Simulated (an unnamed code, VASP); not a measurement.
# TaO3 in VASP and in the unnamed code

```xyz
4
Lattice="3.0291 0.0000 0.0000 -1.5145 2.6232 0.0000 0.0000 0.0000 19.2536" Properties=species:S:1:pos:R:3 pbc="T T T"
Ta    0.0000    0.0000    5.1268
O     0.0000    1.7488    6.2536
O     1.5145    0.8744    4.0000
O     3.5339   -0.2915    8.6236
```

Alike in both runs: task single point; functional PBE; dispersion D3(BJ); k mesh 9 × 9 × 1; occupations gaussian, width 0.1 eV; collinear spin.

|  | VASP | unnamed code |
| --- | --- | --- |
| version | VASP 6.6.1 | unnamed code |
| potentials or method | VASP PAW PBE potentials, release 64 (Ta_pv, O) | scalar-relativistic, plane waves, PAW |
| plane-wave cutoff (eV) | 520 | 420 |
| valence electrons in the cell | 29 | 31 |

|  | VASP | unnamed code | unnamed code less VASP |
| --- | --- | --- | --- |
| gap on the k mesh at the Fermi level (eV) | none | none | - |
| rms of the force components (eV/Å) | 0.235 | 0.253 | +0.0183 |
| net moment per atom (μB) | 0.47 | 0.47 | 0.000 |
| size of the moment on the site where the two differ most (μB) | 1.55 | 1.84 | +0.297 |
| work function, face that differs most (eV) | 5.15 | 5.11 | -0.040 |

Site moments also hang on the region over which each program counts them. Atom by atom the forces differ by 0.029 eV/Å (rms over components). A gap of «none» marks a metal or a gap that the smearing closes. VASP's potentials hold 29 valence electrons a cell and the unnamed code's 31, so a difference there can come from the potentials and not from the codes.

Spin-orbit coupling is off throughout.

How long it took:

|  | VASP | unnamed code |
| --- | --- | --- |
| wall time | not given | 12 s |
| run on | 1 core | 1 thread |
| processor | virtual AMD Turin | Intel Xeon 6975P-C (Granite Rapids) |
| launch command | `mpirun -np 1 vasp_std > vasp.out` | `dft run input.yaml --threads 1 --pin off --max-ram 3072MiB --backend cpu --events-out ev --progress --plain --runs-dir out` |

Each time is that of a single run on a host shared with other jobs, which can slow it. A time includes anything else that the run computed. The unnamed code was a development build. These times show the scale of the cost.
